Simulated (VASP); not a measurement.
Ge:

```xyz
2
Lattice="1.4881 -2.5947 0.0000 1.4881 2.5947 0.0000 0.0000 0.0000 4.7276" Properties=species:S:1:pos:R:3 pbc="T T T"
Ge    1.4881   -0.8643    3.5457
Ge    1.4881    0.8643    1.1819
```

This isn't the form of Ge at room conditions, which is diamond.

Base run:

```yaml
Program: VASP 6.6.1
Functional: PBEsol
Potentials_or_basis: VASP PAW PBE potentials, release 64 (Ge_d)
Cutoff: 500 eV
k_mesh: 12 × 12 × 7
Occupations: fermi-dirac, width 0.1 eV
Spin: no spin polarisation
```

Its results: band gap on the k mesh zero (bands 14 and 15 overlap by 9.53 eV); pressure 0.2 GPa; largest force 0.005 eV/Å.

**Question.** The run is repeated on the same cell with these changes: functional from PBEsol to BLYP. What comes out?

**Answer.** Band gap on the k mesh zero (bands 14 and 15 overlap by 9.20 eV); pressure 11.3 GPa; largest force 0.004 eV/Å.

BLYP binds less tightly than PBEsol, so the same cell stands under more pressure.

Caveats: the PAW data sets were made with another functional, which shifts forces and pressure a little; the cell stands under pressure (at least some runs).

Wall times with 2 atoms in the input: PBEsol single point, 1.8 min; BLYP single point, 2 min. They ran on one MPI rank of Intel Xeon 8259CL. Launch command: `mpirun -np 1 vasp_std > vasp.out`. This isn't a like-for-like benchmark. The hosts were shared, so the times are rough.
